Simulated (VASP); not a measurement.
**Hf7GeO15 (a cell with a defect) (vacancy hop of O beside Ge): single point with PBE**

Crystal: Hf7GeO15 (a cell with a defect) (vacancy hop of O beside Ge).

```xyz
23
Lattice="-0.8929 5.2125 5.2776 4.2687 0.0000 5.2726 5.1616 5.2125 -0.0050" Properties=species:S:1:pos:R:3 pbc="T T T"
Hf    0.7810    2.3788    3.7815
Hf    5.0222    7.6597    9.1023
Hf    8.2201    5.0457    4.1414
Hf    3.0544    4.9987    4.2705
Hf    3.3193    2.9610    1.5079
Hf    7.7188    8.0382    6.8226
Hf    0.3325    5.4401    6.3929
Ge    5.5743    5.3029    6.2142
O     6.5567    3.9501    5.1961
O     1.5474    3.8681    5.1498
O     2.4141    1.3750    2.7468
O     5.8796    6.6985    7.5215
O     7.1680    6.4523    5.3912
O     1.9763    6.6078    5.3661
O     1.9366    4.1395    2.4569
O     6.2095    9.2605    7.8211
O     0.0568    1.7441    1.8257
O     4.7337    4.2477    0.8699
O     3.8532    4.3884    6.1192
O     4.1991    3.4217    3.4457
O     8.3631    8.4914    8.8059
O     4.7936    6.1083    4.6712
O     3.9498    6.0145    9.6282
```

```
Program             : VASP 6.6.1
Task                : single point
Functional          : PBE
Potentials or basis : VASP PAW PBE potentials, release 64 (Hf_pv, Ge_d, O)
Cutoff              : 520 eV
k mesh              : 1 × 1 × 1
Occupations         : fermi-dirac, width 0.01 eV
Spin                : no spin polarisation
```

The largest force is 0.230 eV/Å.

Forces in eV/Å, atoms in the order of the input:
```
Hf  -0.081 -0.024 -0.019
Hf  -0.023 -0.036  0.039
Hf  -0.009 -0.002  0.024
Hf   0.041 -0.128  0.186
Hf  -0.075  0.111  0.013
Hf  -0.006  0.083  0.041
Hf  -0.048 -0.020 -0.024
Ge  -0.011  0.029  0.028
O    0.107 -0.123 -0.049
O    0.079 -0.016 -0.016
O   -0.049  0.013  0.001
O    0.029  0.084  0.073
O    0.081  0.029 -0.087
O   -0.055  0.023 -0.012
O    0.122 -0.110  0.039
O    0.062  0.037 -0.015
O    0.014 -0.015  0.029
O   -0.023  0.014  0.000
O   -0.154 -0.057 -0.090
O    0.006  0.011 -0.024
O    0.030  0.007 -0.062
O   -0.029  0.047 -0.109
O   -0.010  0.042  0.033
```

Levels at points of the mesh, in eV from the Fermi level:
```csv
k point,band 82,band 83,band 84,band 85,band 86,band 87,band 88,band 89,band 90,band 91
"(0.00, 0.00, 0.00)",-1.04,-0.82,-0.55,-0.49,-0.27,3.00,3.85,4.28,4.42,4.56
```

Run time: 52 s on 1 thread of Intel(R) Xeon(R) 6975P-C (Granite Rapids), with other jobs on the host, peak memory 0.38 GiB.

Caveat: the k points lie up to 1.11 Å⁻¹ apart; the cell carries a net charge on a neutralising background, which shifts energy and pressure; the cell is charged against a uniform background, so pressure and absolute levels hang on convention; spin-orbit coupling is left out, which moves the levels of the heavy elements.
